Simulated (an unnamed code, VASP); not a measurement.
**Te4HBr23 in VASP and in the unnamed code**

```
CELL_PARAMETERS angstrom
0.00000 7.42804 11.08060
7.42804 0.00000 11.08060
7.42804 7.42804 0.00000
ATOMIC_POSITIONS crystal
Te 0.25000 0.25000 0.25000
Te 0.75000 0.75000 0.75000
Te 0.00000 0.00000 0.00000
Te 0.50000 0.50000 0.50000
Br 0.13419 0.13419 0.36581
Br 0.63419 0.63419 0.86581
Br 0.38419 0.38419 0.61581
Br 0.88419 0.88419 0.11581
Br 0.36581 0.36581 0.13419
Br 0.86581 0.86581 0.63419
Br 0.11581 0.11581 0.88419
Br 0.61581 0.61581 0.38419
Br 0.71214 0.78786 0.99311
Br 0.28786 0.21214 0.00689
Br 0.78786 0.71214 0.50689
Br 0.74311 0.25689 0.46214
Br 0.24311 0.75689 0.96214
Br 0.25689 0.74311 0.53786
Br 0.75689 0.24311 0.03786
Br 0.00689 0.49311 0.21214
Br 0.50689 0.99311 0.71214
Br 0.49311 0.00689 0.28786
Br 0.99311 0.50689 0.78786
Br 0.03786 0.96214 0.24311
Br 0.53786 0.46214 0.74311
Br 0.96214 0.03786 0.75689
Br 0.46214 0.53786 0.25689
H 0.21214 0.28786 0.49311
```

Alike in both runs: task electric field gradients; functional PBE; k mesh 2 × 2 × 2; occupations fermi-dirac, width 0.01 eV; no spin polarisation.

|  | VASP | unnamed code |
| --- | --- | --- |
| version | VASP 6.6.1 | unnamed code |
| potentials or method | VASP PAW PBE potentials, release 64 (Te, Br, H) | plane-wave PAW, scalar-relativistic |
| plane-wave cutoff (eV) | 520 | 420 |
| valence electrons in the cell | 186 | 226 |

VASP gave:

| Property | Result |
| --- | --- |
| pressure (GPa) | 0.0 |
| rms of the force components (eV/Å) | 0.229 |

Q: Which values does the unnamed code return?

A: Pressure (GPa): 0.0; rms of the force components (eV/Å): 0.230.

The functional is the same, so the differences come from potentials, cutoffs and numerics. VASP's potentials hold 186 valence electrons a cell and the unnamed code's 226, so a difference there can come from the potentials and not from the codes.

Spin-orbit coupling is off throughout.

Run times:

- unnamed code: 151 s of wall time on 1 thread of an Arm Neoverse V1, started by `dft run input.yaml --threads 1 --pin off --max-ram 3072MiB --backend cpu --events-out ev --progress --plain --runs-dir out`.

Each run was timed once on a host shared with other jobs, which can slow it. A time includes anything else that the run computed. The unnamed code was a development build.
